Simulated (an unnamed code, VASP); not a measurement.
# Two plane-wave programs on C

```
C
1.0
    -2.42911    2.42911    2.42911
     2.42911   -2.42911    2.42911
     2.42911    2.42911   -2.42911
C
8
Direct
  0.36475 0.03930 0.07860
  0.67454 0.67454 0.67454
  0.00000 0.32546 0.00000
  0.00000 0.00000 0.32546
  0.00000 0.67454 0.00000
  0.32546 0.32546 0.32546
  0.67454 0.00000 0.00000
  0.00000 0.00000 0.67454
```

Alike in both runs: task single point; functional r2SCAN; k mesh 8 × 8 × 8; occupations gaussian, width 0.05 eV; no spin polarisation.

```csv
,VASP,unnamed code
version,VASP 6.6.1,unnamed code
potentials or method,"VASP PAW PBE potentials, release 64 (C)","scalar-relativistic, plane waves, PAW"
plane-wave cutoff (eV),660,500
valence electrons in the cell,32,32
```

The unnamed code gave:

| Property | Result |
| --- | --- |
| gap on the k mesh at the Fermi level (eV) | 1.57 |
| least direct gap on the mesh (eV) | 2.69 |
| pressure (GPa) | 3.2 |
| traceless stress, the component that is largest in VASP (GPa) | 14.61 |
| rms of the force components (eV/Å) | 2.144 |

Task: What did VASP give for the same quantities?

Result: gap on the k mesh at the Fermi level (eV): 1.56; least direct gap on the mesh (eV): 2.67; pressure (GPa): 3.4; traceless stress, the component that is largest in VASP (GPa): 14.77; rms of the force components (eV/Å): 2.158.

VASP's potentials were made for PBE, not for r2SCAN. Atom by atom the forces differ by 0.031 eV/Å (rms over components). With one functional, cell and mesh, what is left measures potentials, basis and numerics.

Cost of the runs:

|  | VASP | unnamed code |
| --- | --- | --- |
| wall time | not given | 50 s |
| run on | 1 core | 2 threads |
| processor | Intel Xeon 6975P-C (Granite Rapids) | Arm Neoverse V2 |
| launch command | `mpirun -np 1 vasp_std > vasp.out` | `dft run input.yaml --threads 2 --pin off --max-ram 5120MiB --backend cpu --events-out ev --progress --plain --runs-dir out` |

Each run was timed once on a shared host, so it is rough. A time includes anything else that the run computed. The unnamed code was a development build.
